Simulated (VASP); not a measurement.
# CoSn (P6/mmm) in VASP: notebook, part 2 of 3

VASP 6.6.1.

### Step 4. Single point, PBE

This run uses another cell than the first one, of 17.41 Å³/atom.

File INCAR:

```
PREC     = Accurate       # precision mode
ENCUT    = 520            # plane-wave cutoff, eV
EDIFF    = 1E-6           # SCF threshold, eV
ISMEAR   = 0              # smearing method
SIGMA    = 0.1            # smearing width, eV
LREAL    = False          # projectors in reciprocal space
LASPH    = True           # aspherical terms in the spheres
NELM     = 100            # most SCF steps
ALGO     = Fast           # electronic algorithm
ISIF     = 2              # what is computed and relaxed
LWAVE    = False          # write WAVECAR
LCHARG   = False          # write CHGCAR
GGA      = PE             # functional
NBANDS   = 44             # bands
```

File KPOINTS:

```
Automatic mesh
0
Gamma
  12 12 8
```

File POSCAR:

```
CoSn
1.0
    5.3247508109      0.0000000000      0.0000000000
   -2.6623754055      4.6113694711      0.0000000000
    0.0000000000      0.0000000000      4.2535822039
Co Sn
3 3
Direct
    0.0000000000      0.5000000000      0.0000000000
    0.5000000000      0.5000000000      0.0000000000
    0.5000000000      0.0000000000      0.0000000000
    0.6666666667      0.3333333333      0.5000000000
    0.3333333333      0.6666666667      0.5000000000
    0.0000000000      0.0000000000      0.0000000000
```

Potentials or basis: VASP PAW PBE potentials, release 64 (Co, Sn_d).

The run is started by

```sh
$ cat potpaw_PBE.64/Co/POTCAR potpaw_PBE.64/Sn_d/POTCAR > POTCAR
$ mpirun -np 1 vasp_std > vasp.out
```

OUTCAR:

```text
PREC = Accurate
   ENCUT = 520
   EDIFF = 1E-6
   ISMEAR = 0
   LREAL = False
   LASPH = True
   NELM = 100
   ISIF = 2
   GGA = PE

 ion  position               nearest neighbor table
   1  0.000  0.500  0.000-   4 2.62   5 2.62   4 2.62   5 2.62   2 2.66   2 2.66   3 2.66   3 2.66
                             6 2.66   6 2.66
   2  0.500  0.500  0.000-   4 2.62   5 2.62   4 2.62   5 2.62   1 2.66   1 2.66   6 2.66   6 2.66
                             3 2.66   3 2.66
   3  0.500  0.000  0.000-   4 2.62   5 2.62   4 2.62   5 2.62   6 2.66   6 2.66   1 2.66   1 2.66
                             2 2.66   2 2.66
   4  0.667  0.333  0.500-   1 2.62   1 2.62   3 2.62   3 2.62   2 2.62   2 2.62   5 3.07   5 3.07
                             5 3.07   6 3.74   6 3.74   6 3.74   6 3.74   6 3.74   6 3.74
   5  0.333  0.667  0.500-   1 2.62   1 2.62   3 2.62   3 2.62   2 2.62   2 2.62   4 3.07   4 3.07
                             4 3.07   6 3.74   6 3.74   6 3.74   6 3.74   6 3.74   6 3.74
   6  0.000  0.000  0.000-   3 2.66   3 2.66   2 2.66   2 2.66   1 2.66   1 2.66   5 3.74   4 3.74
                             5 3.74   4 3.74   4 3.74   5 3.74   5 3.74   4 3.74   5 3.74   5 3.74

  LATTYP: Found a hexagonal cell.
 ALAT       =     5.3247508109
 C/A-ratio  =     0.7988321623

  Lattice vectors:

 A1 = (   5.3247508109,   0.0000000000,   0.0000000000)
 A2 = (  -2.6623754055,   4.6113694711,   0.0000000000)
 A3 = (   0.0000000000,   0.0000000000,   4.2535822039)

Analysis of symmetry for initial positions (statically):
=====================================================================
 Subroutine PRICEL returns:
 Original cell was already a primitive cell.

 Routine SETGRP: Setting up the symmetry group for a
 hexagonal supercell.

 Subroutine GETGRP returns: Found 24 space group operations
 (whereof 24 operations were pure point group operations)
 out of a pool of 24 trial point group operations.

The static configuration has the point symmetry D_6h.

Analysis of symmetry for dynamics (positions and initial velocities):
=====================================================================
 Subroutine PRICEL returns:
 Original cell was already a primitive cell.

 Routine SETGRP: Setting up the symmetry group for a
 hexagonal supercell.

 Subroutine GETGRP returns: Found 24 space group operations
 (whereof 24 operations were pure point group operations)
 out of a pool of 24 trial point group operations.

The dynamic configuration has the point symmetry D_6h.

 Subroutine INISYM returns: Found 24 space group operations
 (whereof 24 operations are pure point group operations),
 and found     1 'primitive' translations

----------------------------------------------------------------------------------------

                                     Primitive cell

  volume of cell :     104.4441

  direct lattice vectors                    reciprocal lattice vectors
     5.324750811  0.000000000  0.000000000     0.187802216  0.108427660  0.000000000
    -2.662375406  4.611369471  0.000000000     0.000000000  0.216855320  0.000000000
     0.000000000  0.000000000  4.253582204     0.000000000  0.000000000  0.235095962

  length of vectors
     5.324750811  5.324750811  4.253582204     0.216855320  0.216855320  0.235095962

  position of ions in fractional coordinates (direct lattice)
     0.000000000  0.500000000  0.000000000
     0.500000000  0.500000000  0.000000000
[... 42 lines left out ...]
  0.000000  0.000000  0.000000      1.000000
  0.083333  0.000000  0.000000      6.000000
  0.166667 -0.000000  0.000000      6.000000
  0.250000  0.000000  0.000000      6.000000
  0.333333 -0.000000  0.000000      6.000000
  0.416667 -0.000000  0.000000      6.000000
[... 16 lines left out ...]
  0.250000  0.000000  0.125000     12.000000
  0.333333 -0.000000  0.125000     12.000000
 [... further k-points ...]
   k-points           NKPTS =     95   k-points in BZ     NKDIM =     95   number of bands    NBANDS=     44
   number of dos      NEDOS =    301   number of ions     NIONS =      6
   total plane-waves  NPLWV =  51200
   dimension x,y,z NGX =    40 NGY =   40 NGZ =   32
   dimension x,y,z NGXF=    80 NGYF=   80 NGZF=   64
   ions per type =               3   3
   NGX,Y,Z   is equivalent  to a cutoff of  12.49, 12.49, 12.51 a.u.
   NGXF,Y,Z  is equivalent  to a cutoff of  24.98, 24.98, 25.01 a.u.
 SYSTEM =  unknown system
   PREC   = accura    normal or accurate (medium, high low for compatibility)
   ISTART =      0    job   : 0-new  1-cont  2-samecut
   ICHARG =      2    charge: 1-file 2-atom 10-const
   ISPIN  =      1    spin polarized calculation?
   LNONCOLLINEAR =      F non collinear calculations
   LSORBIT =      F    spin-orbit coupling
   LASPH  =      T    aspherical Exc in radial PAW
   ENCUT  =  520.0 eV  38.22 Ry    6.18 a.u.   9.90  9.90  7.91*2*pi/ulx,y,z
   NELM   =    100;   NELMIN=  2; NELMDL= -5     # of ELM steps
   EDIFF  = 0.1E-05   stopping-criterion for ELM
   LREAL  =      F    real-space projection
   EDIFFG = 0.1E-04   stopping-criterion for IOM
   NSW    =      0    number of steps for IOM
   IBRION =     -1    ionic relax: 0-MD 1-quasi-New 2-CG
   NFREE  =      0    steps in history (QN), initial steepest desc. (CG)
   ISIF   =      2    stress and relaxation
   ISYM   =      2    0-nonsym 1-usesym 2-fastsym
   POTIM  = 0.5000    time-step for ionic-motion
   TEBEG  =    0.0;   TEEND  =   0.0 temperature during run
   PSTRESS=    0.0 pullay stress
   NELECT =      69.0000    total number of electrons
   NUPDOWN=      -1.0000    fix difference up-down
   EMIN   =  10.00;   EMAX   =-10.00  energy-range for DOS
   EFERMI =   0.00;   METHOD = LEGACY
   ISMEAR =     0;   SIGMA  =   0.10  broadening in eV -4-tet -1-fermi 0-gaus
   EFERMI_NEDOS =   21; number of points for ismear=-14 and -15
   IALGO  =     68    algorithm
   IMIX   =      4    mixing-type and parameters
     AMIX     =   0.40;   BMIX     =  1.00
     AMIX_MAG =   1.60;   BMIX_MAG =  1.00
  volume/ion in A,a.u.               =      17.41       117.47
  Fermi-wavevector in a.u.,A,eV,Ry     =   1.425815  2.694400 27.659943  2.032948
  Thomas-Fermi vector in A             =   2.546159
   LORBIT       =      0    0 simple, 1 ext, 2 COOP (PROOUT), +10 PAW based schemes
   GGA     = PE    functional components
   LHFCALC =     F    Hartree Fock is set to
   AEXX    =    0.0000 exact exchange contribution
   IVDW    =     0    specifies the selected vdW correction
   LEPSILON=     F    determine dielectric tensor
   LRPA    =     F    only Hartree local field effects (RPA)
 non-spin polarized calculation
 RMM-DIIS sequential band-by-band and
 Gauss-broadening in eV      SIGMA  =   0.10
  energy-cutoff  :      520.00
  volume of cell :      104.44
 maximum number of plane-waves:      2838
 NGX is ok and might be reduce to    40
   NGX = 19   NGY = 19   NGZ = 15

 number of electron      69.0000015 magnetization

 Free energy of the ion-electron system (eV)
  ---------------------------------------------------
  ext. energy  EPLUGINS =         0.00000000
  ---------------------------------------------------
  free energy    TOTEN  =       -33.24879458 eV

  energy without entropy =      -33.23601749  energy(sigma->0) =      -33.24240604

 E-fermi :   9.5273     XC(G=0): -11.6200

 val. band max:        9.5091005314   @ k =   0.3333  -0.0000   0.1250
 cond. band min:       9.5552419901   @ k =   0.2500   0.0000   0.0000
 fundamental gap:      0.0461414587
 Fermi energy:         9.5272747411

 k-point     1 :       0.0000    0.0000    0.0000
  band No.  band energies     occupation
      1     -11.9760      2.00000
      2     -11.8651      2.00000
      3     -11.8651      2.00000
      4     -11.8245      2.00000
      5     -11.8245      2.00000
      6     -11.7239      2.00000
[... 1117 lines left out ...]
     43      14.2914      0.00000
     44      15.8305      0.00000

 [... further k-points ...]
[... 5 lines left out ...]
  --------------------------------------------------------------------------------------
  -------------------------------------------------------------------------------------
  Total       -1.3288879     -1.3288879     -1.3981969      0.0000000      0.0000000     -0.0000000
  in kB      -20.3851952    -20.3851952    -21.4483983      0.0000000      0.0000000     -0.0000000
  external PRESSURE =     -20.7395963 kB  Pullay stress =       0.0000000 kB

 VOLUME and BASIS-vectors are now :
 -----------------------------------------------------------------------------
  energy-cutoff  :      520.00
  volume of cell :      104.44
      direct lattice vectors                 reciprocal lattice vectors
     5.324750811  0.000000000  0.000000000     0.187802216  0.108427660  0.000000000
    -2.662375406  4.611369471  0.000000000     0.000000000  0.216855320  0.000000000
     0.000000000  0.000000000  4.253582204     0.000000000  0.000000000  0.235095962

 POSITION                                       TOTAL-FORCE (eV/Angst)
 -----------------------------------------------------------------------------------
     -1.33119      2.30568      0.00000        -0.000000      0.000000      0.000000
      1.33119      2.30568      0.00000        -0.000000      0.000000      0.000000
      2.66238      0.00000      0.00000        -0.000000      0.000000      0.000000
      2.66238      1.53712      2.12679         0.000000      0.000000      0.000000
     -0.00000      3.07425      2.12679        -0.000000      0.000000      0.000000
      0.00000      0.00000      0.00000        -0.000000      0.000000      0.000000
 -----------------------------------------------------------------------------------
    total drift:                               -0.000000      0.000000     -0.000000

  FREE ENERGIE OF THE ION-ELECTRON SYSTEM (eV)
  ---------------------------------------------------
  free  energy   TOTEN  =       -33.2487945843 eV

  energy  without entropy=      -33.2360174890  energy(sigma->0) =      -33.24240604
```

Run time: 4.9 min. Hardware: 1 thread of AMD EPYC 9R45 (Zen 5), shared host; peak memory 0.42 GiB.

Results:

| Quantity | Value |
| --- | --- |
| Free energy | -33.2488 eV |
| Pressure | -2.1 GPa |
| Band gap on the k mesh | zero (an odd number of electrons rules out a gap without spin polarisation) |

Stress tensor (GPa, compression positive):
```
-2.04  0.00  0.00
 0.00 -2.04  0.00
 0.00  0.00 -2.14
```

Caveat: spin-orbit coupling is left out, which moves the levels of the heavy elements; the run has no spin polarisation. Spin polarisation is off, so any magnetic state and its effect on volume and gap are missing.

(Continued in part 3 of 3.)
